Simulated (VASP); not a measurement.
## InGa14As16 (a cell with a defect): single point with PBE

The system is InGa14As16 (a cell with a defect).

```
In Ga As
1.0
    -5.66497    5.66497   -5.66497
     5.66497    5.66497    5.66497
     5.66497   -5.66497   -5.66497
In Ga As
1 14 16
Direct
  0.24925 0.24880 0.48389
  0.99948 0.23761 0.75077
  0.99830 0.50193 0.50170
  0.99880 0.74130 0.23674
  0.23818 0.99894 0.75084
  0.25511 0.49193 0.25222
  0.23745 0.74736 0.00144
  0.50234 0.99784 0.50167
  0.49245 0.25456 0.25216
  0.50259 0.50220 0.00389
  0.51255 0.76648 0.76663
  0.74181 0.99821 0.23676
  0.74783 0.23698 0.00147
  0.76703 0.51192 0.76667
  0.76411 0.76361 0.51160
  0.00051 0.99998 0.77910
  0.98587 0.24751 0.49920
  0.00035 0.49510 0.24905
  0.00237 0.77803 0.00373
  0.24797 0.98542 0.49921
  0.21933 0.21880 0.20035
  0.24954 0.50026 0.00011
  0.25074 0.75147 0.75452
  0.49561 0.99983 0.24903
  0.50075 0.24912 0.00009
  0.51274 0.51219 0.76072
  0.50417 0.74907 0.50390
  0.77853 0.00192 0.00379
  0.75200 0.25015 0.75452
  0.74951 0.50365 0.50393
  0.75375 0.75321 0.25295
```

| Item | Value |
| --- | --- |
| Program | VASP 6.6.1 |
| Task | single point |
| Functional | PBE |
| Potentials or basis | VASP PAW PBE potentials, release 64 (In_d, Ga_d, As) |
| Cutoff | 400 eV |
| k mesh | 1 × 1 × 1, shifted |
| Occupations | fermi-dirac, width 0.01 eV |
| Spin | no spin polarisation |

| Item | Value |
| --- | --- |
| Largest force | 0.038 eV/Å |

Forces in eV/Å, atoms in the order of the input:
```
In  -0.002  0.009  0.001
Ga   0.004 -0.004  0.001
Ga   0.007  0.001  0.000
Ga  -0.001 -0.007  0.005
Ga  -0.002 -0.004 -0.001
Ga  -0.007 -0.004  0.005
Ga  -0.004  0.002 -0.001
Ga  -0.001  0.001 -0.009
Ga  -0.004 -0.004  0.006
Ga  -0.002  0.000 -0.002
Ga   0.001  0.001  0.011
Ga  -0.003 -0.006  0.002
Ga  -0.001  0.003  0.003
Ga  -0.011  0.002  0.001
Ga  -0.001  0.012  0.001
As   0.022 -0.019 -0.025
As  -0.012  0.004 -0.001
As  -0.006  0.000 -0.008
As   0.018  0.019  0.010
As   0.001  0.004  0.006
As  -0.010 -0.013  0.008
As   0.006 -0.008  0.008
As   0.000 -0.003 -0.005
As   0.008 -0.002  0.008
As   0.001 -0.002  0.003
As   0.003 -0.010 -0.004
As   0.007  0.003  0.005
As  -0.007  0.020 -0.019
As   0.000  0.000  0.004
As  -0.007  0.002 -0.007
As   0.001  0.000 -0.004
```

Levels at points of the mesh, in eV from the Fermi level:
```tsv
k point	band 137	band 138	band 139	band 140	band 141	band 142
(0.25, 0.25, 0.25)	-0.33	-0.33	-0.24	1.23	1.23	1.31
```

It took 3.4 min on 1 thread of Intel Xeon 8259CL (shared host), peak memory 0.6 GiB.

Caveat: the k points lie up to 0.78 Å⁻¹ apart; the cell carries a net charge on a neutralising background, which shifts energy and pressure; the cell is charged against a uniform background, so pressure and absolute levels hang on convention; spin-orbit coupling is left out, which moves the levels of the heavy elements.
